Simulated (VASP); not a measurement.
# Ni (Fm-3m) in VASP: settings compared

Ni is run at these levels: PBE, revPBE; tasks: single point.

All numbers are computed with VASP 6.6.1; they aren't measurements. Logs are shortened: lines on timing, memory, paths and dates and some standing lists are left out, and cuts for length are marked.

### Step 1. The cell of the first run

The structure is cubic, space group Fm-3m (No. 225). The conventional cell has a = 3.588 Å, b = 3.588 Å, c = 3.588 Å, α = 90.00°, β = 90.00°, γ = 90.00°. Ni (site symmetry m-3m) has 12 Ni at 2.54 Å within 3.3 Å.

### Step 2. Single point, PBE

INCAR reads:

```
SYSTEM = Ni
PREC = Accurate
ENCUT = 520
EDIFF = 1E-6
ISMEAR = 1
SIGMA = 0.041
LREAL = .FALSE.
LASPH = .TRUE.
NELM = 80
ALGO = Normal
ISIF = 2
LWAVE = .FALSE.
LCHARG = .FALSE.
GGA = PE
NBANDS = 11
```

KPOINTS reads:

```
regular mesh
0
G
  8 8 8
  0 0 0
```

POSCAR reads:

```
Ni
1.0
    0.0000000000      1.7938320000      1.7938320000
    1.7938320000      0.0000000000      1.7938320000
    1.7938320000      1.7938320000      0.0000000000
Ni
1
Direct
    0.0000000000      0.0000000000      0.0000000000
```

Potentials or basis: VASP PAW PBE potentials, release 64 (Ni).

Started as:

```console
$ cat potpaw_PBE.64/Ni/POTCAR > POTCAR
$ mpirun -np 1 vasp_std > vasp.out
```

OUTCAR:

```text
SYSTEM = Ni
   PREC = Accurate
   ENCUT = 520
   EDIFF = 1E-6
   ISMEAR = 1
   LREAL = .FALSE.
   LASPH = .TRUE.
   NELM = 80
   ISIF = 2
   GGA = PE

 ion  position               nearest neighbor table
   1  0.000  0.000  0.000-

  LATTYP: Found a face centered cubic cell.
 ALAT       =     3.5876640000

  Lattice vectors:

 A1 = (   0.0000000000,   1.7938320000,   1.7938320000)
 A2 = (   1.7938320000,   0.0000000000,   1.7938320000)
 A3 = (   1.7938320000,   1.7938320000,   0.0000000000)

Analysis of symmetry for initial positions (statically):
=====================================================================
 Subroutine PRICEL returns:
 Original cell was already a primitive cell.

 Routine SETGRP: Setting up the symmetry group for a
 face centered cubic supercell.

 Subroutine GETGRP returns: Found 48 space group operations
 (whereof 48 operations were pure point group operations)
 out of a pool of 48 trial point group operations.

The static configuration has the point symmetry O_h .

Analysis of symmetry for dynamics (positions and initial velocities):
=====================================================================
 Subroutine PRICEL returns:
 Original cell was already a primitive cell.

 Routine SETGRP: Setting up the symmetry group for a
 face centered cubic supercell.

 Subroutine GETGRP returns: Found 48 space group operations
 (whereof 48 operations were pure point group operations)
 out of a pool of 48 trial point group operations.

The dynamic configuration has the point symmetry O_h .

 Subroutine INISYM returns: Found 48 space group operations
 (whereof 48 operations are pure point group operations),
 and found     1 'primitive' translations

----------------------------------------------------------------------------------------

                                     Primitive cell

  volume of cell :      11.5445

  direct lattice vectors                    reciprocal lattice vectors
     0.000000000  1.793832000  1.793832000    -0.278732903  0.278732903  0.278732903
     1.793832000  0.000000000  1.793832000     0.278732903 -0.278732903  0.278732903
     1.793832000  1.793832000  0.000000000     0.278732903  0.278732903 -0.278732903

  length of vectors
     2.536861543  2.536861543  2.536861543     0.482779549  0.482779549  0.482779549

  position of ions in fractional coordinates (direct lattice)
     0.000000000  0.000000000  0.000000000

  ion indices of the primitive-cell ions
[... 75 lines left out ...]
   LREAL  =      F    real-space projection
   EDIFFG = 0.1E-04   stopping-criterion for IOM
   NSW    =      0    number of steps for IOM
   IBRION =     -1    ionic relax: 0-MD 1-quasi-New 2-CG
   NFREE  =      0    steps in history (QN), initial steepest desc. (CG)
   ISIF   =      2    stress and relaxation
   ISYM   =      2    0-nonsym 1-usesym 2-fastsym
   POTIM  = 0.5000    time-step for ionic-motion
   TEBEG  =    0.0;   TEEND  =   0.0 temperature during run
   PSTRESS=    0.0 pullay stress
   NELECT =      10.0000    total number of electrons
   NUPDOWN=      -1.0000    fix difference up-down
   EMIN   =  10.00;   EMAX   =-10.00  energy-range for DOS
   EFERMI =   0.00;   METHOD = LEGACY
   ISMEAR =     1;   SIGMA  =   0.04  broadening in eV -4-tet -1-fermi 0-gaus
   EFERMI_NEDOS =   21; number of points for ismear=-14 and -15
   IALGO  =     38    algorithm
   IMIX   =      4    mixing-type and parameters
     AMIX     =   0.40;   BMIX     =  1.00
     AMIX_MAG =   1.60;   BMIX_MAG =  1.00
  volume/ion in A,a.u.               =      11.54        77.91
  Fermi-wavevector in a.u.,A,eV,Ry     =   1.560569  2.949048 33.135310  2.435377
  Thomas-Fermi vector in A             =   2.663762
   LORBIT       =      0    0 simple, 1 ext, 2 COOP (PROOUT), +10 PAW based schemes
   GGA     = PE    functional components
   LHFCALC =     F    Hartree Fock is set to
   AEXX    =    0.0000 exact exchange contribution
   IVDW    =     0    specifies the selected vdW correction
   LEPSILON=     F    determine dielectric tensor
   LRPA    =     F    only Hartree local field effects (RPA)
 non-spin polarized calculation
 Methfessel and Paxton  Order N= 1 SIGMA  =   0.04
  energy-cutoff  :      520.00
  volume of cell :       11.54
 maximum number of plane-waves:       331
   NGX =  9   NGY =  9   NGZ =  9

 number of electron      10.0000000 magnetization

 number of electron       9.9999992 magnetization

 Free energy of the ion-electron system (eV)
  ---------------------------------------------------
  ext. energy  EPLUGINS =         0.00000000
  ---------------------------------------------------
  free energy    TOTEN  =        -5.35863202 eV

  energy without entropy =       -5.35776592  energy(sigma->0) =       -5.35834332

 E-fermi :   8.3769     XC(G=0): -12.9077

 val. band max:        8.3757618381   @ k =  -0.3750   0.3750   0.1250
 cond. band min:       8.4007335690   @ k =   0.5000   0.2500   0.0000
 fundamental gap:      0.0249717308
 Fermi energy:         8.3769119784

 k-point     1 :       0.0000    0.0000    0.0000
  band No.  band energies     occupation
      1      -0.0614      2.00000
      2       6.6762      2.00000
      3       6.6762      2.00000
      4       6.6762      2.00000
      5       7.6775      2.00000
      6       7.6775      2.00000
      7      31.6932      0.00000
      8      35.1751      0.00000
      9      35.1751      0.00000
     10      35.1751      0.00000
     11      38.0037      0.00000
[... 309 lines left out ...]
 k-point    24 :      -0.3750    0.2500    0.1250
  band No.  band energies     occupation
      1       5.1316      2.00000
      2       5.9095      2.00000
      3       6.5277      2.00000
      4       7.2046      2.00000
      5       8.2822      2.00519
      6      11.9015      0.00000
      7      14.4278      0.00000
      8      24.0242      0.00000
      9      24.7333      0.00000
     10      33.3997      0.00000
     11      37.3875      0.00000

 [... further k-points ...]
[... 5 lines left out ...]
  --------------------------------------------------------------------------------------
  -------------------------------------------------------------------------------------
  Total       -0.7838674     -0.7838674     -0.7838674      0.0000000      0.0000000      0.0000000
  in kB     -108.7872158   -108.7872158   -108.7872158      0.0000000      0.0000000      0.0000000
  external PRESSURE =    -108.7872158 kB  Pullay stress =       0.0000000 kB

 VOLUME and BASIS-vectors are now :
 -----------------------------------------------------------------------------
  energy-cutoff  :      520.00
  volume of cell :       11.54
      direct lattice vectors                 reciprocal lattice vectors
     0.000000000  1.793832000  1.793832000    -0.278732903  0.278732903  0.278732903
     1.793832000  0.000000000  1.793832000     0.278732903 -0.278732903  0.278732903
     1.793832000  1.793832000  0.000000000     0.278732903  0.278732903 -0.278732903

 POSITION                                       TOTAL-FORCE (eV/Angst)
 -----------------------------------------------------------------------------------
      0.00000      0.00000      0.00000         0.000000     -0.000000      0.000000
 -----------------------------------------------------------------------------------
    total drift:                               -0.000000     -0.000000     -0.000000

  FREE ENERGIE OF THE ION-ELECTRON SYSTEM (eV)
  ---------------------------------------------------
  free  energy   TOTEN  =        -5.3586320171 eV

  energy  without entropy=       -5.3577659191  energy(sigma->0) =       -5.35834332
```

OSZICAR:

```text
N       E                     dE             d eps       ncg     rms          rms(c)
DAV:   1     0.299348497142E+02    0.29935E+02   -0.47678E+03   662   0.120E+03
DAV:   2    -0.558331711186E+01   -0.35518E+02   -0.32964E+02   662   0.170E+02
DAV:   3    -0.641732126291E+01   -0.83400E+00   -0.83004E+00   744   0.311E+01
DAV:   4    -0.642355885743E+01   -0.62376E-02   -0.62362E-02   731   0.246E+00
DAV:   5    -0.642368346821E+01   -0.12461E-03   -0.12461E-03   728   0.323E-01    0.928E+00
DAV:   6    -0.582909090893E+01    0.59459E+00   -0.16763E+01   752   0.565E+01    0.663E+00
DAV:   7    -0.537754181019E+01    0.45155E+00   -0.34602E+00   755   0.233E+01    0.154E+00
DAV:   8    -0.536020190082E+01    0.17340E-01   -0.38339E-02   863   0.209E+00    0.429E-01
DAV:   9    -0.535866925798E+01    0.15326E-02   -0.98762E-04   683   0.506E-01    0.741E-02
DAV:  10    -0.535863821008E+01    0.31048E-04   -0.42237E-04   785   0.218E-01    0.497E-02
DAV:  11    -0.535863417002E+01    0.40401E-05   -0.80762E-05   761   0.116E-01    0.165E-02
DAV:  12    -0.535863197358E+01    0.21964E-05   -0.14862E-05   674   0.456E-02    0.963E-04
DAV:  13    -0.535863201706E+01   -0.43477E-07   -0.55797E-08   361   0.283E-03
   1 F= -.53586320E+01 E0= -.53583433E+01  d E =-.866098E-03
```

It took 5.8 s on 1 thread of AMD EPYC 7R13, shared host; peak memory 0.09 GiB.

What came out:

| Item | Value |
| --- | --- |
| Free energy | -5.3586 eV |
| Pressure | -10.9 GPa |
| Band gap on the k mesh | zero (band 5 reaches 8.52 eV, above the bottom of band 6 at 7.64 eV) |

Caveat: the k points lie up to 0.38 Å⁻¹ apart; the run has no spin polarisation.

### Step 3. Single point, revPBE

INCAR reads:

```
SYSTEM = Ni
  ALGO = Normal
  EDIFF = 1E-6
  ENCUT = 520
  GGA = RE
  ISIF = 2
  ISMEAR = 1
  LASPH = .TRUE.
  LCHARG = .FALSE.
  LREAL = .FALSE.
  LWAVE = .FALSE.
  NBANDS = 11
  NELM = 60
  PREC = Accurate
  SIGMA = 0.041
```

KPOINTS reads:

```
k-points
0
G
  8 8 8
  0 0 0
```

POSCAR is that of step 2.

Potentials or basis: VASP PAW PBE potentials, release 64 (Ni).

Started as:

```console
$ cat potpaw_PBE.64/Ni/POTCAR > POTCAR
$ mpirun -np 1 vasp_std > vasp.out
```

It took 5.5 s on 1 thread of AMD EPYC 7R13, shared host; peak memory 0.09 GiB.

It converged, with:

```
Free energy            : -4.9612 eV
Pressure               : -7.1 GPa
Band gap on the k mesh : zero (band 5 reaches 8.63 eV, above the bottom of band 6 at 7.75 eV)
```

Levels at points of the mesh, in eV from the Fermi level:
```csv
k point,band 1,band 2,band 3,band 4,band 5,band 6,band 7,band 8,band 9,band 10
"(0.00, 0.00, 0.00)",-8.43,-1.70,-1.70,-1.70,-0.70,-0.70,23.28,26.82,26.82,26.82
"(0.50, 0.00, 0.00)",-4.09,-1.74,-1.74,-0.04,-0.03,-0.03,5.68,21.80,23.93,23.93
"(0.50, 0.50, 0.00)",-3.93,-3.37,-0.04,0.14,0.14,2.59,9.02,14.50,14.50,19.24
```

Caveat: the k points lie up to 0.38 Å⁻¹ apart; the PAW data sets were made with another functional, which shifts forces and pressure a little; the run has no spin polarisation. Spin polarisation is off, so any magnetic state and its effect on volume and gap are missing.
